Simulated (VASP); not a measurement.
A run of VASP 6.6.1 is set up as follows.

INCAR

```
SYSTEM = AlAs
PREC = Accurate
ENCUT = 500
EDIFF = 1E-6
ISMEAR = 0
SIGMA = 0.01
LREAL = .FALSE.
LASPH = .TRUE.
NELM = 120
ALGO = Normal
ISIF = 2
LWAVE = .FALSE.
LCHARG = .FALSE.
GGA = PE
NBANDS = 11
GGA_COMPAT = .FALSE.
```

Contents of KPOINTS:

```
Automatic mesh
0
G
  3 3 3
  0 0 0
```

File POSCAR:

```
AlAs
1.0
    0.0000000000      2.7428411000      2.7428411000
    2.7428411000      0.0000000000      2.7428411000
    2.7428411000      2.7428411000      0.0000000000
Al As
1 1
Direct
    0.0000000000      0.0000000000      0.0000000000
    0.2500000000      0.2500000000      0.2500000000
```

Potentials or basis: VASP PAW PBE potentials, release 64 (Al, As).

Run with:

```console
$ cat potpaw_PBE.64/Al/POTCAR potpaw_PBE.64/As/POTCAR > POTCAR
$ mpirun -np 1 vasp_std > vasp.out
```

Q: Predict the pressure.

A: 13.4 GPa.

Q: Predict the band gap on the k mesh.

A: 1.85 eV, indirect (least direct gap 2.82 eV).

Caveat: the k points lie up to 0.66 Å⁻¹ apart. A k mesh can miss the band edges.

The PBE single point behind this (2 atoms in its input) took 4.6 s of wall time on one MPI rank of Intel Xeon 6975P-C. The host was shared with other jobs.
